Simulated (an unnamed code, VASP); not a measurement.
## Two plane-wave programs on GaP

The input INCAR:

```
  PREC = Accurate
  ENCUT = 500
  EDIFF = 1E-6
  ISMEAR = 0
  SIGMA = 0.05
  LREAL = False
  LASPH = True
  NELM = 120
  ALGO = Normal
  ISIF = 2
  LWAVE = False
  LCHARG = False
  GGA = PE
  NBANDS = 16
  GGA_COMPAT = False
```

The input KPOINTS:

```
Automatic mesh
0
Gamma
  8 8 8
```

File POSCAR:

```
GaP
1.0
    0.0000000000      2.6699607067      2.6699607067
    2.7525368110     -0.0825761043      2.7525368110
    2.7525368110      2.7525368110     -0.0825761043
Ga P
1 1
Direct
    0.0000000000      0.0000000000      0.0000000000
    0.7500000000      0.7500000000      0.7500000000
```

Input for the unnamed code:

```yaml
crystal:
  lattice:
    - [0.0, 2.6699607067, 2.6699607067]
    - [2.752536811, -0.0825761043, 2.752536811]
    - [2.752536811, 2.752536811, -0.0825761043]
  atoms:
    - { symbol: Ga, position: [0.0, 0.0, 0.0] }
    - { symbol: P, position: [0.75, 0.75, 0.75] }
basis:
  ecutwfc: 420
kpoints:
  mp_grid: { grid: [8, 8, 8] }
hamiltonian:
  xc: pbe
scf:
  occupations: { method: gaussian, width: 0.05 }
output:
  forces: true
  stress: true
  eigenvalues: true
  write_density: true
  write_potential: true
  elf: true
  volumetric_format: npy
```

Change from the starting cell: strain -0.0600 x Voigt [0, 0, 0, 1, 0, 0], atoms carried along.

Alike in both runs: task single point; functional PBE; k mesh 8 × 8 × 8; occupations gaussian, width 0.05 eV; no spin polarisation.

|  | VASP | unnamed code |
| --- | --- | --- |
| version | VASP 6.6.1 | unnamed code |
| potentials or method | VASP PAW PBE potentials, release 64 (Ga_d, P), cutoff 500 eV | scalar-relativistic, plane waves, PAW |
| valence electrons in the cell | 18 | 18 |

The unnamed code gave:

| Property | Result |
| --- | --- |
| gap on the k mesh at the Fermi level (eV) | 1.25 |
| least direct gap on the mesh (eV) | 1.40 |
| pressure (GPa) | 0.5 |
| traceless stress, the component that is largest in VASP (GPa) | 5.00 |
| rms of the force components (eV/Å) | 0.235 |

Question: What did VASP give for the same quantities?

Answer: gap on the k mesh at the Fermi level (eV): 1.24; least direct gap on the mesh (eV): 1.39; pressure (GPa): 0.4; traceless stress, the component that is largest in VASP (GPa): 4.98; rms of the force components (eV/Å): 0.231.

Atom by atom the forces differ by 0.004 eV/Å (rms over components). The functional is the same, so the differences come from potentials, cutoffs and numerics.

Run times:

- unnamed code: 9.8 s of wall time on 1 thread of an Intel Xeon Platinum 8259CL (Skylake/Cascade Lake), started by `dft run input.yaml --threads 1 --pin off --max-ram 2560MiB --backend cpu --events-out ev --progress --plain --runs-dir out`.

Each run was timed once on a shared host, so it is rough. A run may also have computed things that aren't shown. The unnamed code was a development build. These times show the scale of the cost.
